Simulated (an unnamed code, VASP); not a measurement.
K2Be2Pt in VASP and in the unnamed code

```xyz
5
Lattice="3.7956 0.0000 0.0000 0.0000 3.7956 0.0000 0.0000 0.0000 7.8538" Properties=species:S:1:pos:R:3 pbc="T T T"
K     0.0000    0.0000    5.9669
K     0.0000    0.0000    1.8869
Be    1.8978    1.8978    5.9653
Be    1.8978    1.8978    1.8884
Pt    1.8978    1.8978    3.9269
```

Alike in both runs: task relaxation of cell and atoms; functional PBE; k mesh 4 × 4 × 2; occupations gaussian, width 0.1 eV; no spin polarisation.

```csv
,VASP,unnamed code
version,VASP 6.6.1,unnamed code
potentials or method,"VASP PAW PBE potentials, release 64 (K_sv, Be, Pt), cutoff 600 eV","scalar-relativistic, plane waves, PAW"
valence electrons in the cell,32,40
```

|  | VASP | unnamed code | unnamed code less VASP |
| --- | --- | --- | --- |
| gap on the k mesh at the Fermi level, each at its own relaxed structure (eV) | none | none | - |
| relaxed volume (Å³/atom) | 27.18 | 26.92 | -0.254 |
| relaxed length of the cell vector where the two differ most in proportion (Å) | 4.562 | 4.539 | -0.0221 |

A gap of «none» marks a metal or a gap that the smearing closes. VASP's potentials hold 32 valence electrons a cell and the unnamed code's 40, so a difference there can come from the potentials and not from the codes.

The k mesh is coarse, so the values compare programs but aren't converged. Neither program's run includes spin-orbit coupling. Noted on VASP's run: the volume moved by over 15 %.

Wall times: PBE cell relaxation in the unnamed code, 24 s on one thread of Arm Neoverse V2. Each time covers all that its run computed. The hosts were shared, and the unnamed code was a development build.
